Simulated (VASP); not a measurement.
Write the native input for VASP 6.6.1 that does the following.

```
Task                   : relaxation of cell and atoms
Functional             : PBE
Potentials or basis    : VASP PAW PBE potentials, release 64 (Sr_sv, Zr_sv, O)
Cutoff                 : 600 eV
k mesh                 : 4 × 4 × 2
Occupations            : gaussian, width 0.15 eV
Spin                   : no spin polarisation
Dipole correction      : no
Further INCAR settings : ALGO = Normal; EDIFF = 1e-07; IBRION = 2; EDIFFG = -0.08; NSW = 36; ISIF = 3
```

The structure of SrZr2O3 lies in POSCAR:

```
SrZr2O3
1.0
    3.3500000000      0.0000000000      0.0000000000
   -1.6750000000      2.9011851000      0.0000000000
    0.0000000000      0.0000000000      8.9500000000
Sr Zr O
1 2 3
Direct
    0.0000000000      0.0000000000      0.0000000000
    0.6666666700      0.3333333300      0.6450000000
    0.6666666700      0.3333333300      0.3550000000
    0.0000000000      0.0000000000      0.5000000000
    0.3333333300      0.6666666700      0.1800000000
    0.3333333300      0.6666666700      0.8200000000
```

These files were run (other wordings do the same):

INCAR

```
PREC = Accurate
ENCUT = 600
EDIFF = 1E-7
ISMEAR = 0
SIGMA = 0.15
LREAL = False
LASPH = True
NELM = 120
ALGO = Normal
ISIF = 3
LWAVE = False
LCHARG = False
GGA = PE
IBRION = 2
NSW = 36
EDIFFG = -0.08
GGA_COMPAT = False
NELMIN = 4
```

KPOINTS

```
Automatic mesh
0
Gamma
  4 4 2
```

Potentials or basis: VASP PAW PBE potentials, release 64 (Sr_sv, Zr_sv, O).

Command:

```sh
$ cat potpaw_PBE.64/Sr_sv/POTCAR potpaw_PBE.64/Zr_sv/POTCAR potpaw_PBE.64/O/POTCAR > POTCAR
$ mpirun -np 1 vasp_std > vasp.out
```

Results of the run:

```yaml
Relaxed_volume: 13.50 Å³/atom
Relaxed_cell: a = 3.209 Å, b = 3.209 Å, c = 9.081 Å, α = 90.00°, β = 90.00°, γ = 120.00°
Space_group_after_relaxing_to_0.1_Å: P-6m2 (No. 187)
Energy_gained_by_relaxing: 121.2 meV/atom
Ionic_steps: 12
Pressure_after_relaxing: 0.7 GPa
Largest_force_after_relaxing: 0.074 eV/Å
Band_gap_on_the_k_mesh: 0.01 eV
```

Caveat: the k points lie up to 0.57 Å⁻¹ apart in the final cell; the smearing spreads over this small gap; the relaxation stopped at a loose force limit of 0.08 eV/Å, so its end isn't a converged minimum.

It took 4.7 min on 1 thread of Intel Xeon 8481C (shared host), peak memory 0.26 GiB.
